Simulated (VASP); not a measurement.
Pb: single point with LDA

Crystal: Pb.

```
CELL_PARAMETERS angstrom
-1.78603 1.78603 1.78603
1.78603 -1.78603 1.78603
1.78603 1.78603 -1.78603
ATOMIC_POSITIONS crystal
Pb 0.00000 0.00000 0.00000
```

This isn't the form of Pb at room conditions, which is fcc.

```yaml
Program: VASP 6.6.1
Task: single point
Functional: LDA
Potentials_or_basis: VASP PAW LDA potentials, release 64 (Pb_d)
Cutoff: 500 eV
k_mesh: 15 × 15 × 15
Occupations: fermi-dirac, width 0.1 eV
Spin: no spin polarisation
Dipole_correction: no
Further_INCAR_settings: ALGO = Normal; EDIFF = 1e-06; NBANDS = 13
```

```json
{"Pressure": "22.3 GPa", "Band gap on the k mesh": "zero (bands 7 and 8 overlap by 13.39 eV)"}
```

Levels at points of the mesh, in eV from the Fermi level:
```tsv
k point	band 4	band 5	band 6	band 7	band 8	band 9	band 10	band 11
(0.00, 0.00, 0.00)	-17.05	-17.05	-14.14	10.46	10.46	10.46	11.35	11.35
```

Run time: 9.5 s on 1 thread of Intel Xeon 8481C, with other jobs on the host, peak memory 0.15 GiB.

Caveat: the cell stands under pressure; spin-orbit coupling is left out, which moves the levels of the heavy elements.
